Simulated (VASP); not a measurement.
# InGaAs2 (P-4m2) in VASP: single point with r2SCAN

Aim: the single point of InGaAs2 with r2SCAN.

Everything below comes from runs of VASP 6.6.1. Logs are shortened: lines on timing, memory, paths and dates and some standing lists are left out, and cuts for length are marked.

**1. The cell of the first run**

The structure is tetragonal, space group P-4m2 (No. 115). Conventional cell: a = 4.156 Å, b = 4.156 Å, c = 11.821 Å, α = 90.00°, β = 90.00°, γ = 90.00°. Ga (site symmetry 2mm) has 4 As at 2.48 to 2.49 Å within 3.3 Å. Within 3.3 Å of As (site symmetry -4m2) lie 4 Ga at 2.49 Å. As (site symmetry 2mm) has 2 Ga at 2.48 Å and 2 In at 2.62 Å within 3.3 Å. Within 3.4 Å of As (site symmetry -4m2) lie 4 In at 2.61 Å. In (site symmetry 2mm) has 4 As at 2.61 to 2.62 Å within 3.4 Å.

**2. Single point, r2SCAN**

The input, POSCAR:

```
InGaAs2
1.0
    4.1560911221      0.0000000000      0.0000000000
    0.0000000000      4.1560911221      0.0000000000
    0.0000000000      0.0000000000     11.8212247928
Ga As In
2 4 2
Direct
    0.5000000000      0.0000000000      0.8840029024
    0.0000000000      0.5000000000      0.1159970976
    0.5000000000      0.5000000000      0.0000000000
    0.0000000000      0.0000000000      0.2308642526
    0.5000000000      0.5000000000      0.5000000000
    0.0000000000      0.0000000000      0.7691357474
    0.5000000000      0.0000000000      0.3659764391
    0.0000000000      0.5000000000      0.6340235609
```

The input, INCAR.step1:

```
SYSTEM = InGaAs2
  PREC = Accurate
  ENCUT = 560
  ISMEAR = -1
  SIGMA = 0.02
  LREAL = .FALSE.
  LASPH = .TRUE.
  NELM = 120
  NBANDS = 66
  GGA = PE
  ALGO = Normal
  EDIFF = 1E-5
  LWAVE = .TRUE.
  LCHARG = .FALSE.
  GGA_COMPAT = .FALSE.
```

The input, INCAR.step2:

```
SYSTEM = InGaAs2
  PREC = Accurate
  ENCUT = 560
  EDIFF = 1E-6
  ISMEAR = -1
  SIGMA = 0.02
  LREAL = .FALSE.
  LASPH = .TRUE.
  NELM = 120
  ALGO = Normal
  ISIF = 2
  LWAVE = .FALSE.
  LCHARG = .TRUE.
  METAGGA = R2SCAN
  LMIXTAU = .TRUE.
  LELF = .TRUE.
  LVHAR = .TRUE.
  NBANDS = 66
  ISTART = 1
  GGA_COMPAT = .FALSE.
```

The input, KPOINTS:

```
regular mesh
0
G
  6 6 2
  0 0 0
```

Potentials or basis: VASP PAW PBE potentials, release 64 (Ga_d, As_d, In_d).

Command:

```sh
$ cat potpaw_PBE.64/Ga_d/POTCAR potpaw_PBE.64/As_d/POTCAR potpaw_PBE.64/In_d/POTCAR > POTCAR
$ cp INCAR.step1 INCAR
$ mpirun -np 1 vasp_std > vasp.out
$ cp INCAR.step2 INCAR
$ mpirun -np 1 vasp_std > vasp.out
```

OUTCAR:

```text
SYSTEM = InGaAs2
   PREC = Accurate
   ENCUT = 560
   EDIFF = 1E-6
   ISMEAR = -1
   LREAL = .FALSE.
   LASPH = .TRUE.
   NELM = 120
   ISIF = 2
   METAGGA = R2SCAN
   ISTART = 1

 ion  position               nearest neighbor table
   1  0.500  0.000  0.884-   6 2.48   6 2.48   3 2.49   3 2.49
   2  0.000  0.500  0.116-   4 2.48   4 2.48   3 2.49   3 2.49
   3  0.500  0.500  0.000-   1 2.49   2 2.49   1 2.49   2 2.49
   4  0.000  0.000  0.231-   2 2.48   2 2.48   7 2.62   7 2.62
   5  0.500  0.500  0.500-   7 2.61   8 2.61   7 2.61   8 2.61
   6  0.000  0.000  0.769-   1 2.48   1 2.48   8 2.62   8 2.62
   7  0.500  0.000  0.366-   5 2.61   5 2.61   4 2.62   4 2.62
   8  0.000  0.500  0.634-   5 2.61   5 2.61   6 2.62   6 2.62

  LATTYP: Found a simple tetragonal cell.
 ALAT       =     4.1560911221
 C/A-ratio  =     2.8443131889

  Lattice vectors:

 A1 = (   4.1560911221,   0.0000000000,   0.0000000000)
 A2 = (   0.0000000000,   4.1560911221,   0.0000000000)
 A3 = (   0.0000000000,   0.0000000000,  11.8212247928)

Analysis of symmetry for initial positions (statically):
=====================================================================
 Subroutine PRICEL returns:
 Original cell was already a primitive cell.

 Routine SETGRP: Setting up the symmetry group for a
 simple tetragonal supercell.

 Subroutine GETGRP returns: Found  8 space group operations
 (whereof  8 operations were pure point group operations)
 out of a pool of 16 trial point group operations.

The static configuration has the point symmetry D_2d.

Analysis of symmetry for dynamics (positions and initial velocities):
=====================================================================
 Subroutine PRICEL returns:
 Original cell was already a primitive cell.

 Routine SETGRP: Setting up the symmetry group for a
 simple tetragonal supercell.

 Subroutine GETGRP returns: Found  8 space group operations
 (whereof  8 operations were pure point group operations)
 out of a pool of 16 trial point group operations.

The dynamic configuration has the point symmetry D_2d.

 Subroutine INISYM returns: Found  8 space group operations
 (whereof  8 operations are pure point group operations),
 and found     1 'primitive' translations

----------------------------------------------------------------------------------------

                                     Primitive cell

  volume of cell :     204.1891

  direct lattice vectors                    reciprocal lattice vectors
     4.156091122  0.000000000  0.000000000     0.240610701  0.000000000  0.000000000
     0.000000000  4.156091122  0.000000000     0.000000000  0.240610701  0.000000000
     0.000000000  0.000000000 11.821224793     0.000000000  0.000000000  0.084593603

  length of vectors
     4.156091122  4.156091122 11.821224793     0.240610701  0.240610701  0.084593603

  position of ions in fractional coordinates (direct lattice)
     0.500000000  0.000000000  0.884002902
     0.000000000  0.500000000  0.115997098
     0.500000000  0.500000000  0.000000000
     0.000000000  0.000000000  0.230864253
     0.500000000  0.500000000  0.500000000
     0.000000000  0.000000000  0.769135747
     0.500000000  0.000000000  0.365976439
     0.000000000  0.500000000  0.634023561

  ion indices of the primitive-cell ions
   primitive index   ion index
                 1           1
                 2           2
                 3           3
                 4           4
                 5           5
                 6           6
                 7           7
                 8           8

----------------------------------------------------------------------------------------

 KPOINTS: regular mesh

Automatic generation of k-mesh.
 Grid dimensions read from file:
 generate k-points for:    6    6    2

 Generating k-lattice:

  Cartesian coordinates                     Fractional coordinates (reciprocal lattice)
     0.040101784  0.000000000  0.000000000     0.166666667  0.000000000  0.000000000
     0.000000000  0.040101784  0.000000000     0.000000000  0.166666667  0.000000000
     0.000000000  0.000000000  0.042296802     0.000000000  0.000000000  0.500000000

  Length of vectors
     0.040101784  0.040101784  0.042296802

  Shift w.r.t. Gamma in fractional coordinates (k-lattice)
     0.000000000  0.000000000  0.000000000

 Subroutine IBZKPT returns following result:
 ===========================================

 Found     20 irreducible k-points:

 Following reciprocal coordinates:
            Coordinates               Weight
  0.000000  0.000000  0.000000      1.000000
  0.166667  0.000000  0.000000      4.000000
  0.333333  0.000000  0.000000      4.000000
  0.500000  0.000000  0.000000      2.000000
  0.166667  0.166667  0.000000      4.000000
  0.333333  0.166667  0.000000      8.000000
[... 12 lines left out ...]
  0.500000  0.333333  0.500000      4.000000
  0.500000  0.500000  0.500000      1.000000
   k-points           NKPTS =     20   k-points in BZ     NKDIM =     20   number of bands    NBANDS=     66
   number of dos      NEDOS =    301   number of ions     NIONS =      8
   total plane-waves  NPLWV =  98304
   dimension x,y,z NGX =    32 NGY =   32 NGZ =   96
   dimension x,y,z NGXF=    64 NGYF=   64 NGZF=  192
   ions per type =               2   4   2
   NGX,Y,Z   is equivalent  to a cutoff of  12.80, 12.80, 13.50 a.u.
   NGXF,Y,Z  is equivalent  to a cutoff of  25.60, 25.60, 27.00 a.u.
 SYSTEM =  InGaAs2
   PREC   = accura    normal or accurate (medium, high low for compatibility)
   ISTART =      1    job   : 0-new  1-cont  2-samecut
   ICHARG =      0    charge: 1-file 2-atom 10-const
   ISPIN  =      1    spin polarized calculation?
   LNONCOLLINEAR =      F non collinear calculations
   LSORBIT =      F    spin-orbit coupling
   LASPH  =      T    aspherical Exc in radial PAW
   ENCUT  =  560.0 eV  41.16 Ry    6.42 a.u.   8.02  8.02 22.81*2*pi/ulx,y,z
   NELM   =    120;   NELMIN=  2; NELMDL=  0     # of ELM steps
   EDIFF  = 0.1E-05   stopping-criterion for ELM
   LREAL  =      F    real-space projection
   EDIFFG = 0.1E-04   stopping-criterion for IOM
   NSW    =      0    number of steps for IOM
   IBRION =     -1    ionic relax: 0-MD 1-quasi-New 2-CG
   NFREE  =      0    steps in history (QN), initial steepest desc. (CG)
   ISIF   =      2    stress and relaxation
   ISYM   =      2    0-nonsym 1-usesym 2-fastsym
   POTIM  = 0.5000    time-step for ionic-motion
   TEBEG  =    0.0;   TEEND  =   0.0 temperature during run
   PSTRESS=    0.0 pullay stress
   NELECT =     112.0000    total number of electrons
   NUPDOWN=      -1.0000    fix difference up-down
   EMIN   =  10.00;   EMAX   =-10.00  energy-range for DOS
   EFERMI =   0.00;   METHOD = LEGACY
   ISMEAR =    -1;   SIGMA  =   0.02  broadening in eV -4-tet -1-fermi 0-gaus
   EFERMI_NEDOS =   21; number of points for ismear=-14 and -15
   IALGO  =     38    algorithm
   IMIX   =      4    mixing-type and parameters
     AMIX     =   0.40;   BMIX     =  1.00
     AMIX_MAG =   1.60;   BMIX_MAG =  1.00
  volume/ion in A,a.u.               =      25.52       172.24
  Fermi-wavevector in a.u.,A,eV,Ry     =   1.340098  2.532418 24.434204  1.795863
  Thomas-Fermi vector in A             =   2.468438
   LORBIT       =      0    0 simple, 1 ext, 2 COOP (PROOUT), +10 PAW based schemes
   METAGGA = R2SCAN    functional components
   LHFCALC =     F    Hartree Fock is set to
   AEXX    =    0.0000 exact exchange contribution
   IVDW    =     0    specifies the selected vdW correction
   LEPSILON=     F    determine dielectric tensor
   LRPA    =     F    only Hartree local field effects (RPA)
 non-spin polarized calculation
  energy-cutoff  :      560.00
  volume of cell :      204.19
 maximum number of plane-waves:      6184
   NGX = 17   NGY = 17   NGZ = 45

 number of electron     112.0000033 magnetization

 Free energy of the ion-electron system (eV)
  ---------------------------------------------------
  ext. energy  EPLUGINS =         0.00000000
  ---------------------------------------------------
  free energy    TOTEN  =      -130.14114436 eV

  energy without entropy =     -130.14113992  energy(sigma->0) =     -130.14114214

 E-fermi :   3.3742     XC(G=0): -10.3372

 val. band max:        3.2054428587   @ k =   0.0000   0.0000   0.0000
 cond. band min:       3.5288843243   @ k =   0.0000   0.0000   0.0000
 fundamental gap:      0.3234414656
 Fermi energy:         3.3742287810

 k-point     1 :       0.0000    0.0000    0.0000
  band No.  band energies     occupation
      1     -32.7206      2.00000
      2     -32.7142      2.00000
      3     -32.7142      2.00000
      4     -32.7075      2.00000
      5     -32.7033      2.00000
      6     -32.6131      2.00000
[... 58 lines left out ...]
     65       7.3304      0.00000
     66       7.3843      0.00000

 k-point     2 :       0.1667    0.0000    0.0000
  band No.  band energies     occupation
      1     -32.7204      2.00000
      2     -32.7143      2.00000
      3     -32.7142      2.00000
      4     -32.7076      2.00000
      5     -32.7032      2.00000
      6     -32.6132      2.00000
[... 58 lines left out ...]
     65       7.5263      0.00000
     66       8.1456      0.00000

 k-point     3 :       0.3333    0.0000    0.0000
  band No.  band energies     occupation
      1     -32.7200      2.00000
      2     -32.7145      2.00000
      3     -32.7142      2.00000
      4     -32.7077      2.00000
      5     -32.7030      2.00000
      6     -32.6133      2.00000
[... 1162 lines left out ...]
     65       9.9392      0.00000
     66      10.0834      0.00000

 k-point    20 :       0.5000    0.5000    0.5000
  band No.  band energies     occupation
      1     -32.7190      2.00000
      2     -32.7146      2.00000
      3     -32.7146      2.00000
      4     -32.7080      2.00000
      5     -32.7027      2.00000
      6     -32.6134      2.00000
[... 58 lines left out ...]
     65      11.0008      0.00000
     66      11.2691      0.00000

------------------------ aborting loop because EDIFF is reached ----------------------------------------

  FORCE on cell =-STRESS in cart. coord.  units (eV):
  Direction    XX          YY          ZZ          XY          YZ          ZX
  --------------------------------------------------------------------------------------
  -------------------------------------------------------------------------------------
  Total        0.0823993      0.0823993      0.0777327      0.0000000      0.0000000      0.0000000
  in kB        0.6465494      0.6465494      0.6099327      0.0000000      0.0000000      0.0000000
  external PRESSURE =       0.6343438 kB  Pullay stress =       0.0000000 kB

 VOLUME and BASIS-vectors are now :
 -----------------------------------------------------------------------------
  energy-cutoff  :      560.00
  volume of cell :      204.19
      direct lattice vectors                 reciprocal lattice vectors
     4.156091122  0.000000000  0.000000000     0.240610701  0.000000000  0.000000000
     0.000000000  4.156091122  0.000000000     0.000000000  0.240610701  0.000000000
     0.000000000  0.000000000 11.821224793     0.000000000  0.000000000  0.084593603

 POSITION                                       TOTAL-FORCE (eV/Angst)
 -----------------------------------------------------------------------------------
      2.07805      0.00000     10.45000        -0.000000      0.000000      0.024432
      0.00000      2.07805      1.37123         0.000000      0.000000     -0.024432
      2.07805      2.07805      0.00000        -0.000000     -0.000000      0.000000
      0.00000      0.00000      2.72910        -0.000000      0.000000      0.005657
      2.07805      2.07805      5.91061        -0.000000      0.000000      0.000000
      0.00000      0.00000      9.09213        -0.000000      0.000000     -0.005657
      2.07805      0.00000      4.32629        -0.000000      0.000000     -0.002149
      0.00000      2.07805      7.49494         0.000000      0.000000      0.002149
 -----------------------------------------------------------------------------------
    total drift:                                0.000000      0.000000     -0.000000

  FREE ENERGIE OF THE ION-ELECTRON SYSTEM (eV)
  ---------------------------------------------------
  free  energy   TOTEN  =      -130.1411443552 eV

  energy  without entropy=     -130.1411399163  energy(sigma->0) =     -130.14114214
```

It took 9.6 min on 1 thread of Intel Xeon Platinum 8559C (Emerald Rapids), shared host; peak memory 0.5 GiB.

Results:

- Free energy: -130.1411 eV
- Pressure: 0.1 GPa
- Largest force: 0.024 eV/Å
- Band gap on the k mesh: 0.32 eV

Forces in eV/Å, atoms in the order of the input:
```
Ga   0.000  0.000  0.024
Ga   0.000  0.000 -0.024
As   0.000  0.000  0.000
As   0.000  0.000  0.006
As   0.000  0.000  0.000
As   0.000  0.000 -0.006
In   0.000  0.000 -0.002
In   0.000  0.000  0.002
```

Caveat: semilocal functionals underestimate gaps, and a narrow one can read as zero; the PAW data sets were made with another functional, which shifts forces and pressure a little; spin-orbit coupling is left out, which moves the levels of the heavy elements.
